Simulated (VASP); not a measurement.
**O2: relaxation of the atoms with PBEsol**

O2, in a box:

```
O
1.0
     9.00000    0.00000    0.00000
     0.00000    9.50000    0.00000
     0.00000    0.00000   10.00000
O
2
Cartesian
  4.5000 4.7500 4.3850
  4.5000 4.7500 5.6150
```

| Quantity | Value |
| --- | --- |
| Program | VASP 6.6.1 |
| Task | relaxation of the atoms |
| Functional | PBEsol |
| Potentials or basis | VASP PAW PBE potentials, release 64 (O) |
| Cutoff | 520 eV |
| k mesh | 1 × 1 × 1 |
| Occupations | fermi-dirac, width 0.02 eV |
| Spin | collinear spin, ferromagnetic start |
| Starting moments | [1.0, 1.0] μB |
| Dipole correction | no |
| Further INCAR settings | ALGO = Normal; EDIFF = 1e-06; IBRION = 2; EDIFFG = -0.01; NSW = 80 |

| Item | Value |
| --- | --- |
| Energy gained by relaxing | 0.1 meV/atom |
| Ionic steps | 3 |
| Gap between the frontier levels | 2.26 eV |
| Net moment | 2.00 μB per cell |
| Site moments | O +0.81 μB |
| Valence electrons inside the program's atomic spheres | O 4.89 |

Step by step:
| step | energy change (eV) | largest force (eV/Å) | pressure (GPa) |
| --- | --- | --- | --- |
| 1 | 0.0000 | 0.2102 | -0.03 |
| 2 | 0.0117 | 1.4065 | 0.09 |
| 3 | -0.0003 | 0.0001 | -0.01 |

Final structure:
```
CELL_PARAMETERS angstrom
9.00000 0.00000 0.00000
0.00000 9.50000 0.00000
0.00000 0.00000 10.00000
ATOMIC_POSITIONS crystal
O 0.50000 0.50000 0.43864
O 0.50000 0.50000 0.56136
```

Levels at points of the mesh, in eV from the valence-band top:
Spin up:
```csv
k point,band 3,band 4,band 5,band 6,band 7,band 8,band 9,band 10,band 11
"(0.00, 0.00, 0.00)",-6.56,-6.46,-6.46,0.00,0.00,6.48,7.66,8.01,8.04
```
Spin down:
```
           k point  band 2  band 3  band 4  band 5  band 6  band 7  band 8  band 9
(0.00, 0.00, 0.00)  -11.81   -5.54   -4.62   -4.62    2.26    2.26    6.58    7.90
```

It took 9.3 min on 1 thread of Intel Xeon 8259CL, on a shared host, peak memory 1.1 GiB.

Caveat: the standard files for N, O and F lose accuracy on very short bonds; the PAW data sets were made with another functional, which shifts forces and pressure a little.
